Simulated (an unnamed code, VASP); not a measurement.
## AlCl2 in VASP and in the unnamed code

```
Al Cl
1.0
     7.06707    0.00000    0.00000
     0.00000    8.44585    0.00000
     0.00000    0.00000    4.24401
Al Cl
4 8
Direct
  0.25040 0.11800 0.25000
  0.74960 0.88200 0.75000
  0.75040 0.38200 0.25000
  0.24960 0.61800 0.75000
  0.35600 0.43100 0.25000
  0.64400 0.56900 0.75000
  0.85600 0.06900 0.25000
  0.14400 0.93100 0.75000
  0.02700 0.32900 0.75000
  0.97300 0.67100 0.25000
  0.52700 0.17100 0.75000
  0.47300 0.82900 0.25000
```

Alike in both runs: task single point; functional PBE; k mesh 4 × 3 × 6; no spin polarisation.

|  | VASP | unnamed code |
| --- | --- | --- |
| version | VASP 6.6.1 | unnamed code |
| potentials or method | VASP PAW PBE potentials, release 64 (Al, Cl) | PAW plane waves |
| plane-wave cutoff (eV) | 500 | 420 |
| occupations | methfessel-paxton of order 1, width 0.0149 eV | cold, width 0.0149 eV |
| valence electrons in the cell | 68 | 68 |

|  | VASP | unnamed code | unnamed code less VASP |
| --- | --- | --- | --- |
| pressure (GPa) | -2.3 | -2.2 | +0.08 |
| traceless stress, the component that is largest in VASP (GPa) | -1.64 | -1.63 | +0.002 |
| rms of the force components (eV/Å) | 0.144 | 0.143 | -0.0009 |

Atom by atom the forces differ by 0.001 eV/Å (rms over components).
